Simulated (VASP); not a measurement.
# Ni (P6_3/mmc) in VASP: notebook, part 2 of 2

VASP 6.6.1. The steps go on from the part before.

### 3 Single point, PBE

Contents of INCAR:

```
PREC = Accurate ; ENCUT = 520
EDIFF = 1E-6 ; ISMEAR = -1
SIGMA = 0.1 ; LREAL = False
LASPH = True ; NELM = 80
ALGO = Normal ; ISIF = 2
LWAVE = False ; LCHARG = True
GGA = PE ; LELF = True
LVHAR = True ; NBANDS = 17
```

Contents of KPOINTS:

```
Automatic mesh
0
Gamma
  14 14 8
```

Contents of POSCAR:

```
Ni
1.0
    2.4824367571      0.0000000000      0.0000000000
   -1.2412183786      2.1498532949      0.0000000000
    0.0000000000      0.0000000000      4.0826416205
Ni
2
Direct
    0.3333333333      0.6666666667      0.2500000000
    0.6666666667      0.3333333333      0.7500000000
```

Potentials or basis: VASP PAW PBE potentials, release 64 (Ni).

Started as:

```
cat potpaw_PBE.64/Ni/POTCAR > POTCAR
mpirun -np 1 vasp_std > vasp.out
```

Wall time 15 s (1 thread of Intel Xeon 6975P-C (Granite Rapids), shared host); peak memory 0.15 GiB.

It converged, with:

| Quantity | Value |
| --- | --- |
| Free energy | -10.8884 eV |
| Pressure | 0.0 GPa |
| Band gap on the k mesh | zero (band 10 reaches 9.30 eV, above the bottom of band 11 at 8.75 eV) |

Stress tensor (GPa, compression positive):
```
 0.05  0.00  0.00
 0.00  0.05  0.00
 0.00  0.00 -0.05
```

Levels at points of the mesh, in eV from the Fermi level:
```csv
k point,band 7,band 8,band 9,band 10,band 11,band 12,band 13,band 14
"(0.00, 0.00, 0.00)",-1.54,-1.12,-1.12,-0.24,-0.17,-0.17,5.93,22.73
"(0.50, 0.00, 0.00)",-1.52,-0.04,0.01,0.08,1.56,3.39,9.51,10.04
"(0.00, 0.00, 0.50)",-1.85,-1.85,-0.46,-0.46,-0.46,-0.46,14.45,14.45
"(0.50, 0.00, 0.50)",-0.49,-0.49,0.03,0.03,1.68,1.68,7.10,7.10
```

Caveat: the run has no spin polarisation.

### 4 Single point, PBE (volume scaled by 0.88)

Contents of INCAR:

```
PREC = Accurate
ENCUT = 520
EDIFF = 1E-6
ISMEAR = -1
SIGMA = 0.1
LREAL = F
LASPH = T
NELM = 60
ALGO = Normal
ISIF = 2
LWAVE = F
LCHARG = T
GGA = PE
LELF = T
LVHAR = T
NBANDS = 17
```

Contents of KPOINTS:

```
regular mesh
0
Gamma
  16 16 9
```

Contents of POSCAR:

```
Ni
1.0
    2.3788793544      0.0000000000      0.0000000000
   -1.1894396772      2.0601699534      0.0000000000
    0.0000000000      0.0000000000      3.9123300259
Ni
2
Direct
    0.3333333333      0.6666666667      0.2500000000
    0.6666666667      0.3333333333      0.7500000000
```

Potentials or basis: VASP PAW PBE potentials, release 64 (Ni).

Started as:

```
cat potpaw_PBE.64/Ni/POTCAR > POTCAR
mpirun -np 1 vasp_std > vasp.out
```

OUTCAR:

```text
PREC = Accurate
   ENCUT = 520
   EDIFF = 1E-6
   ISMEAR = -1
   LREAL = F
   LASPH = T
   NELM = 60
   ISIF = 2
   GGA = PE

 ion  position               nearest neighbor table
   1  0.333  0.667  0.250-   2 2.39   2 2.39   2 2.39   2 2.39   2 2.39   2 2.39
   2  0.667  0.333  0.750-   1 2.39   1 2.39   1 2.39   1 2.39   1 2.39   1 2.39

  LATTYP: Found a hexagonal cell.
 ALAT       =     2.3788793544
 C/A-ratio  =     1.6446105258

  Lattice vectors:

[... 668 lines left out ...]

------------------------ aborting loop because EDIFF is reached ----------------------------------------

  FORCE on cell =-STRESS in cart. coord.  units (eV):
  Direction    XX          YY          ZZ          XY          YZ          ZX
  --------------------------------------------------------------------------------------
  -------------------------------------------------------------------------------------
  Total        4.0843187      4.0843187      4.0769108     -0.0000000      0.0000000      0.0000000
  in kB      341.2866153    341.2866152    340.6676098     -0.0000000      0.0000000      0.0000000
  external PRESSURE =     341.0802801 kB  Pullay stress =       0.0000000 kB

 VOLUME and BASIS-vectors are now :
 -----------------------------------------------------------------------------
  energy-cutoff  :      520.00
  volume of cell :       19.17
      direct lattice vectors                 reciprocal lattice vectors
     2.378879354  0.000000000  0.000000000     0.420366001  0.242698424  0.000000000
    -1.189439677  2.060169953  0.000000000     0.000000000  0.485396847  0.000000000
     0.000000000  0.000000000  3.912330026     0.000000000  0.000000000  0.255602159

 POSITION                                       TOTAL-FORCE (eV/Angst)
 -----------------------------------------------------------------------------------
     -0.00000      1.37345      0.97808        -0.000000      0.000000      0.000000
      1.18944      0.68672      2.93425         0.000000      0.000000      0.000000
 -----------------------------------------------------------------------------------
    total drift:                                0.000000     -0.000000     -0.000000

  FREE ENERGIE OF THE ION-ELECTRON SYSTEM (eV)
  ---------------------------------------------------
  free  energy   TOTEN  =       -10.6410018881 eV

  energy  without entropy=      -10.4665069007  energy(sigma->0) =      -10.55375439
```

Run time: 18 s. Hardware: 1 thread of Intel Xeon 6975P-C (Granite Rapids), shared host; peak memory 0.15 GiB.

What came out:

```yaml
Free_energy: -10.6410 eV
Pressure: 34.1 GPa
Band_gap_on_the_k_mesh: zero (band 10 reaches 11.29 eV, above the bottom of band 11 at 10.70 eV)
```

Caveat: the run has no spin polarisation.

### 5 Single point, PBE (volume scaled by 0.92)

Contents of INCAR:

```
ALGO = Normal ; EDIFF = 1E-7
ENCUT = 520 ; GGA = PE
ISIF = 2 ; ISMEAR = -1
LASPH = T ; LCHARG = F
LREAL = F ; LWAVE = F
NBANDS = 17 ; NELM = 80
PREC = Accurate ; SIGMA = 0.1
```

Contents of KPOINTS:

```
k-points
0
Gamma
  16 16 9
```

Contents of POSCAR:

```
Ni
1.0
    2.4143902518      0.0000000000      0.0000000000
   -1.2071951259      2.0909232927      0.0000000000
    0.0000000000      0.0000000000      3.9707316215
Ni
2
Direct
    0.3333333333      0.6666666667      0.2500000000
    0.6666666667      0.3333333333      0.7500000000
```

Started as:

```
cat potpaw_PBE.64/Ni/POTCAR > POTCAR
mpirun -np 1 vasp_std > vasp.out
```

It took 19 s on 1 thread of Intel Xeon 6975P-C (Granite Rapids), shared host; peak memory 0.15 GiB.

The run converged. Its results:

```
Free energy            : -10.7870 eV
Pressure               : 20.0 GPa
Band gap on the k mesh : zero (band 10 reaches 10.57 eV, above the bottom of band 11 at 10.01 eV)
```

Stress tensor (GPa, compression positive):
```
20.08  0.00  0.00
 0.00 20.08  0.00
 0.00  0.00 19.98
```

Levels at points of the mesh, in eV from the Fermi level:
```tsv
k point	band 6	band 7	band 8	band 9	band 10	band 11	band 12	band 13	band 14	band 15
(0.00, 0.00, 0.00)	-1.74	-1.74	-1.26	-1.26	-0.41	-0.18	-0.18	6.54	23.44	26.22
(0.50, 0.00, 0.00)	-2.06	-1.71	-0.04	0.02	0.10	1.68	3.70	10.06	10.72	13.28
```

Caveat: the run has no spin polarisation. Spin polarisation is off, so any magnetic state and its effect on volume and gap are missing.

### 6 The runs side by side

```csv
cell,k mesh,gap on the mesh (eV),pressure (GPa)
"a = 2.482, b = 2.482, c = 4.083 Å, angles 90.0, 90.0, 120.0°, 2 atoms",7 × 7 × 4,none,0.0
"a = 2.482, b = 2.482, c = 4.083 Å, angles 90.0, 90.0, 120.0°, 2 atoms",14 × 14 × 8,none,0.0
"a = 2.379, b = 2.379, c = 3.912 Å, angles 90.0, 90.0, 120.0°, 2 atoms",16 × 16 × 9,none,34.1
"a = 2.414, b = 2.414, c = 3.971 Å, angles 90.0, 90.0, 120.0°, 2 atoms",16 × 16 × 9,none,20.0
```

Alike in all rows: task single point; level PBE; potentials or basis VASP PAW PBE potentials, release 64 (Ni); no spin polarisation; cutoff (eV) 520; smearing fermi-dirac 0.1 eV.

Caveats: some runs use coarse meshes; the run has no spin polarisation.

Absolute energies hang on the potentials; compare differences alone.
